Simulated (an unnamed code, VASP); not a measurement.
One calculation of PbS, two programs

The input INCAR:

```
PREC = Accurate ; ENCUT = 500
EDIFF = 1E-6 ; ISMEAR = -1
SIGMA = 0.012 ; LREAL = False
LASPH = True ; NELM = 120
ALGO = Normal ; ISIF = 2
LWAVE = False ; LCHARG = False
GGA = PE ; NBANDS = 17
GGA_COMPAT = False
```

The input KPOINTS:

```
Automatic mesh
0
Gamma
  5 5 5
```

POSCAR

```
PbS
1.0
    0.0000000000      2.9533260000      2.9533260000
    2.9533260000      0.0000000000      2.9533260000
    2.9533260000      2.9533260000      0.0000000000
Pb S
1 1
Direct
    0.0000000000      0.0000000000      0.0000000000
    0.5000000000      0.5000000000      0.5000000000
```

Input for the unnamed code:

```yaml
crystal:
  lattice:
    - [0.0, 2.953326, 2.953326]
    - [2.953326, 0.0, 2.953326]
    - [2.953326, 2.953326, 0.0]
  atoms:
    - { symbol: Pb, position: [0.0, 0.0, 0.0] }
    - { symbol: S, position: [0.5, 0.5, 0.5] }
  symmetry: { tolerance: 0.0003 }
kpoints:
  mp_grid: { grid: [5, 5, 5], shift: [0, 0, 0] }
magnetization:
  spin_polarized: false
scf:
  occupations: { method: fermi_dirac, width: 0.012 }
hamiltonian:
  pseudopotentials: { kind: paw }
  xc: pbe
basis:
  ecutwfc: 420
output:
  forces: true
  stress: true
  eigenvalues: true
```

Alike in both runs: task single point; functional PBE; k mesh 5 × 5 × 5; occupations fermi-dirac, width 0.012 eV; no spin polarisation.

```csv
,VASP,unnamed code
version,VASP 6.6.1,unnamed code
potentials or method,"VASP PAW PBE potentials, release 64 (Pb_d, S), cutoff 500 eV",PAW plane waves
valence electrons in the cell,20,20
```

VASP gave:

| Quantity | Value |
| --- | --- |
| pressure (GPa) | 2.7 |

Problem. Which values does the unnamed code return?

Solution. Pressure (GPa): 2.8.

The functional is the same, so the differences come from potentials, cutoffs and numerics.

Spin-orbit coupling is off throughout.

Run times:

|  | unnamed code | VASP |
| --- | --- | --- |
| wall time | 0.75 s | not given |
| run on | 1 thread | 1 core |
| processor | Arm Neoverse V1 | Intel Xeon 6975P-C (Granite Rapids) |
| launch command | `dft run input.yaml --threads 1 --pin off --max-ram 2560MiB --backend cpu --events-out ev --progress --plain --runs-dir out` | `mpirun -np 1 vasp_std > vasp.out` |

Each run was timed once on a shared host, so it is rough. A time includes anything else that the run computed. The unnamed code was a development build. These times show the scale of the cost.
